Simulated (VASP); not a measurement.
Te2Pt: single point with PBE+D3(BJ)

Te2Pt, a slab with vacuum:

```
CELL_PARAMETERS angstrom
3.83262 0.00000 0.00000
-1.91631 3.31915 0.00000
0.00000 0.00000 32.00000
ATOMIC_POSITIONS crystal
Pt 0.00000 0.00000 0.50000
Te 0.33333 0.66667 0.54914
Te 0.33333 0.66667 0.45086
```

```yaml
Program: VASP 6.6.1
Task: single point
Functional: PBE
Dispersion: D3(BJ)
Potentials_or_basis: VASP PAW PBE potentials, release 64 (Pt, Te)
Cutoff: 400 eV
k_mesh: 12 × 12 × 1
Occupations: gaussian, width 0.1 eV
Spin: no spin polarisation
Dipole_correction: yes
Further_INCAR_settings: ALGO = Normal; EDIFF = 1e-06; NBANDS = 18; NELMDL = -8
```

```
Largest force              : 0.018 eV/Å
Band gap on the k mesh     : zero (bands 11 and 12 overlap by 1.17 eV)
Dispersion energy per atom : -0.360 eV
```

Forces on the atoms (eV/Å):
```
Pt   0.000  0.000  0.000
Te   0.000  0.000 -0.018
Te   0.000  0.000  0.018
```

Levels at points of the mesh, in eV from the Fermi level:
| k point | band 7 | band 8 | band 9 | band 10 | band 11 | band 12 | band 13 | band 14 | band 15 | band 16 |
| --- | --- | --- | --- | --- | --- | --- | --- | --- | --- | --- |
| (0.00, 0.00, 0.00) | -4.17 | -2.79 | -1.46 | 1.03 | 1.03 | 1.03 | 1.03 | 2.76 | 3.69 | 3.72 |
| (0.50, 0.00, 0.00) | -3.39 | -3.03 | -2.73 | -2.36 | -1.58 | 1.22 | 1.36 | 1.96 | 4.74 | 4.80 |

Wall time 2.7 min on 1 thread of Intel(R) Xeon(R) Processor (Emerald Rapids) (shared host), peak memory 0.47 GiB.

Caveat: spin-orbit coupling is left out, which moves the levels of the heavy elements.
